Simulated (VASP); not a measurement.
# Sc (Im-3m) in VASP: further runs

Runs on Sc. Level: PBE. Tasks: single point.

Everything below comes from runs of VASP 6.6.1. Logs are shortened: lines on timing, memory, paths and dates and some standing lists are left out, and cuts for length are marked.

### 1 The cell of the first run

The structure is cubic, space group Im-3m (No. 229). The conventional cell has a = 3.627 Å, b = 3.627 Å, c = 3.627 Å, α = 90.00°, β = 90.00°, γ = 90.00°. Within 4.1 Å of Sc (site symmetry m-3m) lie 14 Sc at 3.14 to 3.63 Å.

This isn't the form of Sc at room conditions, which is hcp.

### 2 Single point, PBE, collinear spin (23.86 Å³/atom)

Contents of INCAR:

```
PREC = Accurate ; ENCUT = 520
EDIFF = 1E-7 ; ISMEAR = -1
SIGMA = 0.05 ; LREAL = False
LASPH = True ; NELM = 150
ALGO = Normal ; ISIF = 2
LWAVE = False ; LCHARG = False
ISPIN = 2 ; MAGMOM = 1
LORBIT = 11 ; LMAXMIX = 4
GGA = PE ; NBANDS = 16
```

Contents of KPOINTS:

```
regular mesh
0
Gamma
  14 14 14
```

Contents of POSCAR:

```
Sc
1.0
   -1.8134948119      1.8134948119      1.8134948119
    1.8134948119     -1.8134948119      1.8134948119
    1.8134948119      1.8134948119     -1.8134948119
Sc
1
Direct
    0.0000000000      0.0000000000      0.0000000000
```

Potentials or basis: VASP PAW PBE potentials, release 64 (Sc_sv).

Started as:

```sh
cat potpaw_PBE.64/Sc_sv/POTCAR > POTCAR
mpirun -np 1 vasp_std > vasp.out
```

OUTCAR:

```text
PREC = Accurate
   ENCUT = 520
   EDIFF = 1E-7
   ISMEAR = -1
   LREAL = False
   LASPH = True
   NELM = 150
   ISIF = 2
   ISPIN = 2
   LORBIT = 11
   GGA = PE

 ion  position               nearest neighbor table
   1  0.000  0.000  0.000-

  LATTYP: Found a body centered cubic cell.
 ALAT       =     3.6269896238

  Lattice vectors:

 A1 = (  -1.8134948119,   1.8134948119,   1.8134948119)
 A2 = (   1.8134948119,  -1.8134948119,   1.8134948119)
 A3 = (   1.8134948119,   1.8134948119,  -1.8134948119)

Analysis of symmetry for initial positions (statically):
=====================================================================
 Subroutine PRICEL returns:
 Original cell was already a primitive cell.

 Routine SETGRP: Setting up the symmetry group for a
 body centered cubic supercell.

 Subroutine GETGRP returns: Found 48 space group operations
 (whereof 48 operations were pure point group operations)
 out of a pool of 48 trial point group operations.

The static configuration has the point symmetry O_h .

Analysis of symmetry for dynamics (positions and initial velocities):
=====================================================================
 Subroutine PRICEL returns:
 Original cell was already a primitive cell.

 Routine SETGRP: Setting up the symmetry group for a
 body centered cubic supercell.

 Subroutine GETGRP returns: Found 48 space group operations
 (whereof 48 operations were pure point group operations)
 out of a pool of 48 trial point group operations.

The dynamic configuration has the point symmetry O_h .

Analysis of structural, dynamic, and magnetic symmetry:
=====================================================================
 Subroutine PRICEL returns:
 Original cell was already a primitive cell.

 Routine SETGRP: Setting up the symmetry group for a
 body centered cubic supercell.

 Subroutine GETGRP returns: Found 48 space group operations
 (whereof 48 operations were pure point group operations)
 out of a pool of 48 trial point group operations.

The overall configuration has the point symmetry O_h .

 Subroutine INISYM returns: Found 48 space group operations
 (whereof 48 operations are pure point group operations),
 and found     1 'primitive' translations

----------------------------------------------------------------------------------------

                                     Primitive cell

[... 102 lines left out ...]
   EFERMI =   0.00;   METHOD = LEGACY
   ISMEAR =    -1;   SIGMA  =   0.05  broadening in eV -4-tet -1-fermi 0-gaus
   EFERMI_NEDOS =   21; number of points for ismear=-14 and -15
   IALGO  =     38    algorithm
   IMIX   =      4    mixing-type and parameters
     AMIX     =   0.40;   BMIX     =  1.00
     AMIX_MAG =   1.60;   BMIX_MAG =  1.00
  volume/ion in A,a.u.               =      23.86       160.99
  Fermi-wavevector in a.u.,A,eV,Ry     =   1.264744  2.390020 21.763583  1.599578
  Thomas-Fermi vector in A             =   2.398034
   LORBIT       =     11    0 simple, 1 ext, 2 COOP (PROOUT), +10 PAW based schemes
   GGA     = PE    functional components
   LHFCALC =     F    Hartree Fock is set to
   AEXX    =    0.0000 exact exchange contribution
   IVDW    =     0    specifies the selected vdW correction
   LEPSILON=     F    determine dielectric tensor
   LRPA    =     F    only Hartree local field effects (RPA)
 spin polarized calculation
  energy-cutoff  :      520.00
  volume of cell :       23.86
 maximum number of plane-waves:       682
   NGX = 11   NGY = 11   NGZ = 11

 number of electron      11.0000004 magnetization       0.0081313

 number of electron      11.0000004 magnetization      -0.0001415

 Free energy of the ion-electron system (eV)
  ---------------------------------------------------
  ext. energy  EPLUGINS =         0.00000000
  ---------------------------------------------------
  free energy    TOTEN  =        -6.14752575 eV

  energy without entropy =       -6.12699660  energy(sigma->0) =       -6.13726118

 E-fermi :   3.9907     XC(G=0): -10.0133

 val. band max:        3.9883927855   @ k =  -0.3571   0.3571   0.2143
 cond. band min:       4.0055951378   @ k =  -0.4286   0.4286   0.1429
 fundamental gap:      0.0172023523
 Fermi energy:         3.9907304513

 spin component 1

 k-point     1 :       0.0000    0.0000    0.0000
  band No.  band energies     occupation
      1     -45.5172      1.00000
      2     -23.9056      1.00000
      3     -23.9056      1.00000
      4     -23.9056      1.00000
      5      -1.3114      1.00000
      6       5.4855      0.00000
[... 435 lines left out ...]
      5       3.3747      1.00000
      6       3.8110      0.97329
[... 8 lines left out ...]
     15      21.8637      0.00000
     16      27.4530      0.00000

 [... further k-points ...]

 spin component 2

 k-point     1 :       0.0000    0.0000    0.0000
  band No.  band energies     occupation
      1     -45.5173      1.00000
      2     -23.9057      1.00000
      3     -23.9057      1.00000
      4     -23.9057      1.00000
      5      -1.3116      1.00000
      6       5.4854      0.00000
[... 435 lines left out ...]
      5       3.3746      1.00000
      6       3.8108      0.97334
[... 8 lines left out ...]
     15      21.8636      0.00000
     16      27.4529      0.00000

 [... further k-points ...]

------------------------ aborting loop because EDIFF is reached ----------------------------------------

  FORCE on cell =-STRESS in cart. coord.  units (eV):
  Direction    XX          YY          ZZ          XY          YZ          ZX
  --------------------------------------------------------------------------------------
  -------------------------------------------------------------------------------------
  Total        0.3595789      0.3595789      0.3595789      0.0000000      0.0000000     -0.0000000
  in kB       24.1488153     24.1488153     24.1488153      0.0000000      0.0000000     -0.0000000
  external PRESSURE =      24.1488153 kB  Pullay stress =       0.0000000 kB

 VOLUME and BASIS-vectors are now :
 -----------------------------------------------------------------------------
  energy-cutoff  :      520.00
  volume of cell :       23.86
      direct lattice vectors                 reciprocal lattice vectors
    -1.813494812  1.813494812  1.813494812     0.000000000  0.275710742  0.275710742
     1.813494812 -1.813494812  1.813494812     0.275710742  0.000000000  0.275710742
     1.813494812  1.813494812 -1.813494812     0.275710742  0.275710742  0.000000000

 POSITION                                       TOTAL-FORCE (eV/Angst)
 -----------------------------------------------------------------------------------
      0.00000      0.00000      0.00000        -0.000000      0.000000      0.000000
 -----------------------------------------------------------------------------------
    total drift:                                0.000000      0.000000      0.000000

  FREE ENERGIE OF THE ION-ELECTRON SYSTEM (eV)
  ---------------------------------------------------
  free  energy   TOTEN  =        -6.1475257498 eV

  energy  without entropy=       -6.1269966036  energy(sigma->0) =       -6.13726118

 total charge

# of ion       s       p       d       tot
------------------------------------------
    1        2.276   6.114   1.009   9.398

 magnetization (x)

# of ion       s       p       d       tot
------------------------------------------
    1        0.000  -0.000  -0.000  -0.000
```

OSZICAR:

```text
N       E                     dE             d eps       ncg     rms          rms(c)
DAV:   1     0.725477186899E+02    0.72548E+02   -0.50251E+03  6784   0.716E+02
DAV:   2    -0.546585693446E+01   -0.78014E+02   -0.75756E+02  6760   0.219E+02
DAV:   3    -0.670159329988E+01   -0.12357E+01   -0.12323E+01  8752   0.348E+01
DAV:   4    -0.671804918661E+01   -0.16456E-01   -0.16456E-01  7216   0.332E+00
DAV:   5    -0.671846908847E+01   -0.41990E-03   -0.41990E-03 10280   0.606E-01    0.699E+00
DAV:   6    -0.621850944714E+01    0.49996E+00   -0.54836E-01  7936   0.102E+01    0.219E+00
DAV:   7    -0.613900657408E+01    0.79503E-01   -0.13149E-01  9560   0.442E+00    0.118E+00
DAV:   8    -0.614652352578E+01   -0.75170E-02   -0.17840E-02  7776   0.112E+00    0.438E-01
DAV:   9    -0.614534984101E+01    0.11737E-02   -0.28332E-03  7720   0.552E-01    0.352E-01
DAV:  10    -0.614622514148E+01   -0.87530E-03   -0.38666E-04  8992   0.170E-01    0.843E-02
DAV:  11    -0.614659856492E+01   -0.37342E-03   -0.19124E-04  8552   0.902E-02    0.621E-02
DAV:  12    -0.614709374740E+01   -0.49518E-03   -0.12848E-04  9912   0.867E-02    0.435E-02
DAV:  13    -0.614728476907E+01   -0.19102E-03   -0.44898E-05  9800   0.448E-02    0.340E-02
DAV:  14    -0.614745774159E+01   -0.17297E-03   -0.63991E-05  9592   0.593E-02    0.191E-02
DAV:  15    -0.614752283369E+01   -0.65092E-04   -0.51884E-05  9872   0.489E-02    0.416E-03
DAV:  16    -0.614752449402E+01   -0.16603E-05   -0.16684E-06  8672   0.822E-03    0.265E-03
DAV:  17    -0.614752570174E+01   -0.12077E-05   -0.18814E-06  9688   0.969E-03    0.693E-04
DAV:  18    -0.614752574975E+01   -0.48014E-07   -0.26570E-08  4856   0.141E-03
   1 F= -.61475257E+01 E0= -.61372612E+01  d E =-.205291E-01  mag=     0.0000
```

stdout:

```text
POSCAR found type information on POSCAR Sc
 POSCAR found :  1 types and       1 ions
 scaLAPACK will be used
 LDA part: xc-table for (Slater+PW92), standard interpolation
 POSCAR, INCAR and KPOINTS ok, starting setup
 FFT: planning ... GRIDC
 FFT: planning ... GRID_SOFT
 FFT: planning ... GRID
 WAVECAR not read
 entering main loop
```

Run time: 2.4 min. Hardware: 1 thread of Intel Xeon 8259CL, shared host; peak memory 0.19 GiB.

Results:

| Item | Value |
| --- | --- |
| Free energy | -6.1475 eV |
| Pressure | 2.4 GPa |
| Net moment | 0.00 μB per cell |
| Valence electrons inside the program's atomic spheres | Sc 9.40 |

[end of part 1 of 2]
